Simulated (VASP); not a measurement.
A run of VASP 6.6.1:

INCAR

```
PREC     = Accurate       # precision mode
ENCUT    = 600            # plane-wave cutoff, eV
EDIFF    = 1E-6           # SCF threshold, eV
ISMEAR   = 0              # smearing method
SIGMA    = 0.1            # smearing width, eV
LREAL    = False          # projectors in reciprocal space
LASPH    = True           # aspherical terms in the spheres
NELM     = 120            # most SCF steps
ALGO     = Normal         # electronic algorithm
ISIF     = 2              # what is computed and relaxed
LWAVE    = False          # write WAVECAR
LCHARG   = True           # write CHGCAR
GGA      = PE             # functional
LELF     = True           # ELF
LVHAR    = True         
NBANDS   = 28             # bands
GGA_COMPAT= False
```

The input KPOINTS:

```
Automatic mesh
0
Gamma
  4 4 4
```

POSCAR

```
BaZrO3
1.0
    4.2272125058      0.0000000000      0.0000000000
    0.0000000000      4.2272125058      0.0000000000
    0.0000000000      0.0000000000      4.2272125058
Ba O Zr
1 3 1
Direct
    0.0000000000      0.0000000000      0.0000000000
    0.5000000000      0.5000000000      0.0000000000
    0.0000000000      0.5000000000      0.5000000000
    0.5000000000      0.0000000000      0.5000000000
    0.5000000000      0.5000000000      0.5000000000
```

Potentials or basis: VASP PAW PBE potentials, release 64 (Ba_sv, O, Zr_sv).

Command:

```bash
$ cat potpaw_PBE.64/Ba_sv/POTCAR potpaw_PBE.64/O/POTCAR potpaw_PBE.64/Zr_sv/POTCAR > POTCAR
$ mpirun -np 1 vasp_std > vasp.out
```

Hardware: 1 thread of Intel Xeon 8481C, on a shared host.

Problem. Estimate the wall time of this run.

Solution. It took 40 s on 1 thread of Intel Xeon 8481C, on a shared host, peak memory 0.21 GiB. Counts: scf iterations 14, k points 10.
